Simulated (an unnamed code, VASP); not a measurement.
## One calculation of AlAs, two programs

```
Al As
1.0
     0.00000    2.83040    2.85870
     2.83040    0.00000    2.85870
     2.83040    2.83040    0.00000
Al As
1 1
Direct
  0.00000 0.00000 0.00000
  0.75000 0.75000 0.75000
```

Change from the starting cell: zz strain of +1 %, crystal datasets.

Alike in both runs: task electric field gradients; functional PBEsol; k mesh 11 × 11 × 11; occupations fermi-dirac, width 0.05 eV; no spin polarisation.

```csv
,VASP,unnamed code
version,VASP 6.6.1,unnamed code
potentials or method,"VASP PAW PBE potentials, release 64 (Al, As), cutoff 400 eV","all-electron PAW with datasets made for the crystal, scalar-relativistic"
```

```csv
,VASP,unnamed code,unnamed code less VASP
pressure (GPa),0.1,-0.2,-0.27
"traceless stress, the component that is largest in VASP (GPa)",-0.36,-0.36,-0.003
size of Vzz on the site where it differs most (V/Å²),2.5,2.7,+0.17
```

VASP's potentials were made for PBE, not for PBEsol. The unnamed code ran all-electron here, and VASP with PAW potentials.

Run times:

- unnamed code: 12 s of wall time on 1 thread of an Intel Xeon Platinum 8488C (Sapphire Rapids), started by `dft run input.yaml --threads 1 --pin off --max-ram 3072MiB --backend cpu --events-out ev --progress --plain --runs-dir out`.

Each time is that of a single run on a shared host, so it is rough. A run may also have computed things that aren't shown. The unnamed code was a development build.
